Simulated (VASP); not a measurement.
# Si in VASP: single point with PBE+D3(BJ)

Aim: the single point of Si with PBE+D3(BJ).

Program: VASP 6.6.1. These are calculated values, not measurements. Logs are shortened: lines on timing, memory, paths and dates and some standing lists are left out, and cuts for length are marked.

## 1. The cell of the first run

The cell holds a slab with vacuum, 24 atoms: a = 7.667 Å, b = 7.667 Å, c = 23.043 Å, α = 90.00°, β = 90.00°, γ = 120.00°.

## 2. Single point, PBE+D3(BJ)

INCAR

```
SYSTEM = Si
  PREC = Accurate
  ENCUT = 520
  EDIFF = 1E-6
  ISMEAR = 0
  SIGMA = 0.05
  LREAL = Auto
  LASPH = .TRUE.
  NELM = 100
  ALGO = Normal
  ISIF = 2
  LWAVE = .FALSE.
  LCHARG = .TRUE.
  LDIPOL = .TRUE.
  IDIPOL = 3
  DIPOL = 0.5 0.5 0.500
  GGA = PE
  IVDW = 12
  LELF = .TRUE.
  LVHAR = .TRUE.
  LVACPOTAV = .TRUE.
  NBANDS = 66
```

KPOINTS

```
Automatic mesh
0
G
  3 3 1
  0 0 0
```

POSCAR

```
Si
1.0
    7.6671877233      0.0000000000      0.0000000000
   -3.8335938617      6.6399793440      0.0000000000
    0.0000000000      0.0000000000     23.0427616316
Si
24
Direct
    0.6666666667      0.3333333333      0.3471806083
    0.6666666667      0.8333333333      0.3471806083
    0.1666666667      0.3333333333      0.3471806083
    0.1666666667      0.8333333333      0.3471806083
    0.5000000000      0.5000000000      0.3811404731
    0.5000000000      0.0000000000      0.3811404731
    0.0000000000      0.5000000000      0.3811404731
    0.0000000000      0.0000000000      0.3811404731
    0.0000000000      0.5000000000      0.4830200676
    0.0000000000      0.0000000000      0.4830200676
    0.5000000000      0.5000000000      0.4830200676
    0.5000000000      0.0000000000      0.4830200676
    0.8333333333      0.6666666667      0.5159379449
    0.8333333333      0.1666666667      0.5159379449
    0.3333333333      0.6666666667      0.5159379449
    0.3333333333      0.1666666667      0.5159379449
    0.3333333333      0.6666666667      0.6207334514
    0.3333333333      0.1666666667      0.6207334514
    0.8333333333      0.6666666667      0.6207334514
    0.8333333333      0.1666666667      0.6207334514
    0.1666666667      0.8333333333      0.6503808392
    0.1666666667      0.3333333333      0.6503808392
    0.6666666667      0.8333333333      0.6503808392
    0.6666666667      0.3333333333      0.6503808392
```

Potentials or basis: VASP PAW PBE potentials, release 64 (Si).

The run is started by

```console
$ cat potpaw_PBE.64/Si/POTCAR > POTCAR
$ mpirun -np 1 vasp_std > vasp.out
```

OUTCAR:

```text
SYSTEM = Si
   PREC = Accurate
   ENCUT = 520
   EDIFF = 1E-6
   ISMEAR = 0
   LREAL = Auto
   LASPH = .TRUE.
   NELM = 100
   ISIF = 2
   GGA = PE
   IVDW = 12
 IVDW          = 12

 ion  position               nearest neighbor table
   1  0.667  0.333  0.347-   7 2.35   6 2.35   5 2.35
   2  0.667  0.833  0.347-   8 2.35   5 2.35   6 2.35
   3  0.167  0.333  0.347-   5 2.35   8 2.35   7 2.35
   4  0.167  0.833  0.347-   6 2.35   7 2.35   8 2.35
   5  0.500  0.500  0.381-   3 2.35   2 2.35   1 2.35  11 2.35
   6  0.500  0.000  0.381-   4 2.35   1 2.35   2 2.35  12 2.35
   7  0.000  0.500  0.381-   1 2.35   4 2.35   3 2.35   9 2.35
   8  0.000  0.000  0.381-   2 2.35   3 2.35   4 2.35  10 2.35
   9  0.000  0.500  0.483-  15 2.34  14 2.34  13 2.34   7 2.35
  10  0.000  0.000  0.483-  16 2.34  13 2.34  14 2.34   8 2.35
[... 21 lines left out ...]
 A1 = (   7.6671877233,   0.0000000000,   0.0000000000)
 A2 = (  -3.8335938617,   6.6399793440,   0.0000000000)
 A3 = (   0.0000000000,   0.0000000000,  23.0427616316)

Analysis of symmetry for initial positions (statically):
=====================================================================
 Subroutine PRICEL returns following result:

  LATTYP: Found a hexagonal cell.
 ALAT       =     3.8335938617
 C/A-ratio  =     6.0107466944

  Lattice vectors:

 A1 = (   3.8335938617,   0.0000000000,   0.0000000000)
 A2 = (  -1.9167969309,   3.3199896720,   0.0000000000)
 A3 = (   0.0000000000,   0.0000000000,  23.0427616316)

   4 primitive cells build up your supercell.

 Routine SETGRP: Setting up the symmetry group for a
 hexagonal supercell.

 Subroutine GETGRP returns: Found  6 space group operations
 (whereof  6 operations were pure point group operations)
 out of a pool of 24 trial point group operations.

The static configuration has the point symmetry C_3v.

Analysis of symmetry for dynamics (positions and initial velocities):
=====================================================================
 Subroutine PRICEL returns following result:

  LATTYP: Found a hexagonal cell.
 ALAT       =     3.8335938617
 C/A-ratio  =     6.0107466944

  Lattice vectors:

 A1 = (   3.8335938617,   0.0000000000,   0.0000000000)
 A2 = (  -1.9167969309,   3.3199896720,   0.0000000000)
 A3 = (   0.0000000000,   0.0000000000,  23.0427616316)

   4 primitive cells build up your supercell.

 Routine SETGRP: Setting up the symmetry group for a
 hexagonal supercell.

 Subroutine GETGRP returns: Found  6 space group operations
[... 99 lines left out ...]
   PSTRESS=    0.0 pullay stress
   NELECT =      96.0000    total number of electrons
   NUPDOWN=      -1.0000    fix difference up-down
   EMIN   =  10.00;   EMAX   =-10.00  energy-range for DOS
   EFERMI =   0.00;   METHOD = LEGACY
   ISMEAR =     0;   SIGMA  =   0.05  broadening in eV -4-tet -1-fermi 0-gaus
   EFERMI_NEDOS =   21; number of points for ismear=-14 and -15
   IALGO  =     38    algorithm
   IMIX   =      4    mixing-type and parameters
     AMIX     =   0.40;   BMIX     =  1.00
     AMIX_MAG =   1.60;   BMIX_MAG =  1.00
  volume/ion in A,a.u.               =      48.88       329.85
  Fermi-wavevector in a.u.,A,eV,Ry     =   0.710754  1.343131  6.873277  0.505172
  Thomas-Fermi vector in A             =   1.797685
   LORBIT       =      0    0 simple, 1 ext, 2 COOP (PROOUT), +10 PAW based schemes
   GGA     = PE    functional components
   LHFCALC =     F    Hartree Fock is set to
   AEXX    =    0.0000 exact exchange contribution
   IVDW    =    12    specifies the selected vdW correction
   LEPSILON=     F    determine dielectric tensor
   LRPA    =     F    only Hartree local field effects (RPA)
 non-spin polarized calculation
 Gauss-broadening in eV      SIGMA  =   0.05
  energy-cutoff  :      520.00
  volume of cell :     1173.11
 maximum number of plane-waves:     31656
 NGX is ok and might be reduce to    60

 dipolmoment           0.000000      0.000000      0.031962 electrons x Angstroem

 number of electron      96.0000006 magnetization

 dipolmoment           0.000000      0.000000     -0.034948 electrons x Angstroem

 Free energy of the ion-electron system (eV)
  ---------------------------------------------------
  ext. energy  EPLUGINS =         0.00000000
  ---------------------------------------------------
  free energy    TOTEN  =      -120.40625308 eV

  energy without entropy =     -120.39211872  energy(sigma->0) =     -120.39918590

 E-fermi :  -0.4472     XC(G=0):  -4.5168

 val. band max:       -0.4948481482   @ k =   0.3333   0.3333   0.0000
 cond. band min:      -0.4132654114   @ k =   0.0000   0.0000   0.0000
 fundamental gap:      0.0815827368
 Fermi energy:        -0.4471507585

 k-point     1 :       0.0000    0.0000    0.0000
  band No.  band energies     occupation
      1     -12.2116      2.00000
      2     -11.4068      2.00000
      3     -10.4852      2.00000
      4      -9.9704      2.00000
      5      -9.9704      2.00000
      6      -9.9704      2.00000
[... 178 lines left out ...]
     59       2.8442      0.00000
     60       2.8442      0.00000
 [bands above 60 left out]

------------------------ aborting loop because EDIFF is reached ----------------------------------------

 Edisp (eV)   -6.56959

 E8    (eV) :    -2.8163

  FORCE on cell =-STRESS in cart. coord.  units (eV):
  Direction    XX          YY          ZZ          XY          YZ          ZX
  --------------------------------------------------------------------------------------
  -------------------------------------------------------------------------------------
  Total      -1.79634    -1.79634     1.56735     0.00000     0.00000     0.00000
  in kB      -2.45336    -2.45336     2.14062     0.00000     0.00000     0.00000
  external pressure =       -0.92 kB  Pullay stress =        0.00 kB

 VOLUME and BASIS-vectors are now :
 -----------------------------------------------------------------------------
  energy-cutoff  :      520.00
  volume of cell :     1173.11
      direct lattice vectors                 reciprocal lattice vectors
     7.667187723  0.000000000  0.000000000     0.130425918  0.075301439  0.000000000
    -3.833593862  6.639979344  0.000000000     0.000000000  0.150602878  0.000000000
     0.000000000  0.000000000 23.042761632     0.000000000  0.000000000  0.043397576

 POSITION                                       TOTAL-FORCE (eV/Angst)
 -----------------------------------------------------------------------------------
      3.83359      2.21333      8.00000         0.000000      0.000000      0.445463
      1.91680      5.53332      8.00000         0.000000     -0.000000      0.445463
      0.00000      2.21333      8.00000        -0.000000     -0.000000      0.445463
     -1.91680      5.53332      8.00000         0.000000     -0.000000      0.445463
      1.91680      3.31999      8.78253        -0.000000     -0.000000     -0.820118
      3.83359      0.00000      8.78253         0.000000     -0.000000     -0.820118
[... 16 lines left out ...]
      1.91680      5.53332     14.98657        -0.000000      0.000000     -0.025762
      3.83359      2.21333     14.98657         0.000000      0.000000     -0.025762
 -----------------------------------------------------------------------------------
    total drift:                               -0.000000      0.000000     -0.016667

  FREE ENERGIE OF THE ION-ELECTRON SYSTEM (eV)
  ---------------------------------------------------
  free  energy   TOTEN  =      -126.9758440648 eV

  energy  without entropy=     -126.9617096998  energy(sigma->0) =     -126.96877688

 vacuum level on the upper side and lower side of the slab         4.296         4.421
```

stdout:

```text
POSCAR found type information on POSCAR Si
 POSCAR found :  1 types and      24 ions
 scaLAPACK will be used
 LDA part: xc-table for (Slater+PW92), standard interpolation
 POSCAR, INCAR and KPOINTS ok, starting setup
 FFT: planning ... GRIDC
 FFT: planning ... GRID_SOFT
 FFT: planning ... GRID
 WAVECAR not read
 entering main loop
 -----------------------------------------------------------------------------
|                                                                             |
|           W    W    AA    RRRRR   N    N  II  N    N   GGGG   !!!           |
|           W    W   A  A   R    R  NN   N  II  NN   N  G    G  !!!           |
|           W    W  A    A  R    R  N N  N  II  N N  N  G       !!!           |
|           W WW W  AAAAAA  RRRRR   N  N N  II  N  N N  G  GGG   !            |
|           WW  WW  A    A  R   R   N   NN  II  N   NN  G    G                |
|           W    W  A    A  R    R  N    N  II  N    N   GGGG   !!!           |
|                                                                             |
|     Did not find any points to average over, which means that no vacuum     |
|     field-free region was found. Please increase the size of  your cell     |
|     in the dimension of the dipole correction to obtain accurate            |
|     workfunction values.                                                    |
|                                                                             |
 -----------------------------------------------------------------------------
```

It took 32 min on 1 thread of Intel Xeon 8259CL, shared host; peak memory 1.2 GiB.

Results:

| Property | Result |
| --- | --- |
| Free energy | -126.9758 eV |
| Largest force | 0.820 eV/Å |
| Band gap on the k mesh | 0.08 eV |
| Dispersion energy per atom | -0.274 eV |

Forces on the atoms (eV/Å):
```
Si   0.000  0.000  0.445
Si   0.000  0.000  0.445
Si   0.000  0.000  0.445
Si   0.000  0.000  0.445
Si   0.000  0.000 -0.820
Si   0.000  0.000 -0.820
Si   0.000  0.000 -0.820
Si   0.000  0.000 -0.820
Si   0.000  0.000  0.408
Si   0.000  0.000  0.408
Si   0.000  0.000  0.408
Si   0.000  0.000  0.408
Si   0.000  0.000 -0.010
Si   0.000  0.000 -0.010
Si   0.000  0.000 -0.010
Si   0.000  0.000 -0.010
Si   0.000  0.000  0.002
Si   0.000  0.000  0.002
Si   0.000  0.000  0.002
Si   0.000  0.000  0.002
Si   0.000  0.000 -0.026
Si   0.000  0.000 -0.026
Si   0.000  0.000 -0.026
Si   0.000  0.000 -0.026
```
